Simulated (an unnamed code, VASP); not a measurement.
Co: VASP beside the unnamed code

```
Co
1.0
     2.48737    0.00000    0.00000
    -1.24368    2.15412    0.00000
     0.00000    0.00000    4.06329
Co
2
Direct
  0.66667 0.33333 0.25986
  0.33333 0.66667 0.74014
```

Alike in both runs: task single point; functional PBEsol; k mesh 16 × 16 × 9; occupations fermi-dirac, width 0.15 eV; collinear spin.

|  | VASP | unnamed code |
| --- | --- | --- |
| version | VASP 6.6.1 | unnamed code |
| potentials or method | VASP PAW PBE potentials, release 64 (Co), cutoff 600 eV | plane waves, PAW |
| valence electrons in the cell | 18 | 34 |

```csv
,VASP,unnamed code,unnamed code less VASP
net moment per atom (μB),1.58,1.59,+0.008
size of the moment on the site where the two differ most (μB),1.60,1.66,+0.061
```

VASP's potentials were made for PBE, not for PBEsol. Site moments also hang on the region over which each program counts them. With one functional, cell and mesh, what is left measures potentials, basis and numerics. VASP's potentials hold 18 valence electrons a cell and the unnamed code's 34, so a difference there can come from the potentials and not from the codes.

How long it took:

- unnamed code: 31 s of wall time on 1 thread of an Intel Xeon at 2.3 GHz.

Each time is that of a single run on a host shared with other jobs, which can slow it. A time includes anything else that the run computed. The unnamed code was a development build.
